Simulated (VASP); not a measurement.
A run of VASP 6.6.1:

The input INCAR:

```
SYSTEM = NbN
ALGO = Normal ; EDIFF = 1E-6
ENCUT = 600 ; GGA_COMPAT = .False.
ISIF = 2 ; ISMEAR = -1
LASPH = .True. ; LCHARG = .False.
LREAL = .False. ; LWAVE = .False.
NBANDS = 16 ; NELM = 120
PREC = Accurate ; SIGMA = 0.08
```

The input KPOINTS:

```
k-points
0
Gamma
  13 13 13
  0 0 0
```

POSCAR

```
NbN
1.0
   -0.0219450000      2.1835275000      2.1835275000
    2.1835275000     -0.0219450000      2.1835275000
    2.1835275000      2.1835275000     -0.0219450000
Nb N
1 1
Direct
    0.5000000000      0.5000000000      0.5000000000
    0.0000000000      0.0000000000      0.0000000000
```

Potentials or basis: VASP PAW LDA potentials, release 64 (Nb_sv, N).

Run with:

```bash
$ cat potpaw_LDA.64/Nb_sv/POTCAR potpaw_LDA.64/N/POTCAR > POTCAR
$ mpirun -np 1 vasp_std > vasp.out
```

Hardware: 1 thread of Intel Xeon 8259CL, on a shared host.

Task: Estimate the wall time of this run.

Result: It took 3.3 min on 1 thread of Intel Xeon 8259CL, on a shared host, peak memory 0.22 GiB. Counts: scf iterations 13, k points 231.
